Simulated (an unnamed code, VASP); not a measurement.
Two plane-wave programs on Na2S

The input POSCAR:

```
Na2S
1.0
    0.0000000000      3.2515295394      3.2515295394
    3.2515295394      0.0000000000      3.2515295394
    3.2515295394      3.2515295394      0.0000000000
S Na
1 2
Direct
    0.0000000000      0.0000000000      0.0000000000
    0.7500000000      0.7500000000      0.7500000000
    0.2500000000      0.2500000000      0.2500000000
```

INCAR.step1

```
ALGO     = Normal         # electronic algorithm
EDIFF    = 1E-5           # SCF threshold, eV
ENCUT    = 550            # plane-wave cutoff, eV
GGA      = PE             # functional
GGA_COMPAT= F            
ISMEAR   = -1             # smearing method
LASPH    = T              # aspherical terms in the spheres
LCHARG   = F              # write CHGCAR
LREAL    = F              # projectors in reciprocal space
LWAVE    = T              # write WAVECAR
NBANDS   = 17             # bands
NELM     = 120            # most SCF steps
PREC     = Accurate       # precision mode
SIGMA    = 0.05           # smearing width, eV
```

Contents of INCAR.step2:

```
ALGO     = Normal         # electronic algorithm
EDIFF    = 1E-6           # SCF threshold, eV
ENCUT    = 550            # plane-wave cutoff, eV
GGA_COMPAT= F            
ISIF     = 2              # what is computed and relaxed
ISMEAR   = -1             # smearing method
ISTART   = 1            
LASPH    = T              # aspherical terms in the spheres
LCHARG   = T              # write CHGCAR
LELF     = T              # ELF
LMIXTAU  = T            
LREAL    = F              # projectors in reciprocal space
LVHAR    = T            
LWAVE    = F              # write WAVECAR
METAGGA  = R2SCAN         # meta-GGA
NBANDS   = 17             # bands
NELM     = 120            # most SCF steps
PREC     = Accurate       # precision mode
SIGMA    = 0.05           # smearing width, eV
```

File KPOINTS:

```
k-points
0
Gamma
  7 7 7
```

Contents of input.yaml:

```yaml
crystal:
  lattice:
    - [0.0, 3.2515295394, 3.2515295394]
    - [3.2515295394, 0.0, 3.2515295394]
    - [3.2515295394, 3.2515295394, 0.0]
  atoms:
    - { symbol: S, position: [0.0, 0.0, 0.0] }
    - { symbol: Na, position: [0.75, 0.75, 0.75] }
    - { symbol: Na, position: [0.25, 0.25, 0.25] }
hamiltonian:
  xc: r2scan
  pseudopotentials: { kind: paw }
kpoints:
  mp_grid: { grid: [7, 7, 7] }
scf:
  occupations: { method: fermi_dirac, width: 0.05 }
output:
  forces: true
  stress: true
  eigenvalues: true
```

Alike in both runs: task single point; functional r2SCAN; k mesh 7 × 7 × 7; occupations fermi-dirac, width 0.05 eV; no spin polarisation.

|  | VASP | unnamed code |
| --- | --- | --- |
| version | VASP 6.6.1 | unnamed code |
| potentials or method | VASP PAW PBE potentials, release 64 (S, Na_pv) | unnamed-code PAW |
| plane-wave cutoff (eV) | 550 | 500 |
| valence electrons in the cell | 20 | 24 |

```csv
,VASP,unnamed code,unnamed code less VASP
gap on the k mesh at the Fermi level (eV),3.13,3.10,-0.025
least direct gap on the mesh (eV),3.13,3.10,-0.025
pressure (GPa),0.1,0.1,+0.07
```

VASP's potentials were made for PBE, not for r2SCAN. VASP's potentials hold 20 valence electrons a cell and the unnamed code's 24, so a difference there can come from the potentials and not from the codes.

Noted on the unnamed code's run: odd divisions of the mesh miss points on the zone boundary, where band edges often lie, so the gap on the mesh can be too wide.

How long it took:

- unnamed code: 2.5 s of wall time on 1 thread of an Intel Xeon at 2.3 GHz, started by `dft run input.yaml --threads 1 --pin off --max-ram 3584MiB --backend cpu --events-out ev --progress --plain --runs-dir out`.

Each run was timed once on a host shared with other jobs, which can slow it. A time includes anything else that the run computed. The unnamed code was a development build. These times show the scale of the cost.
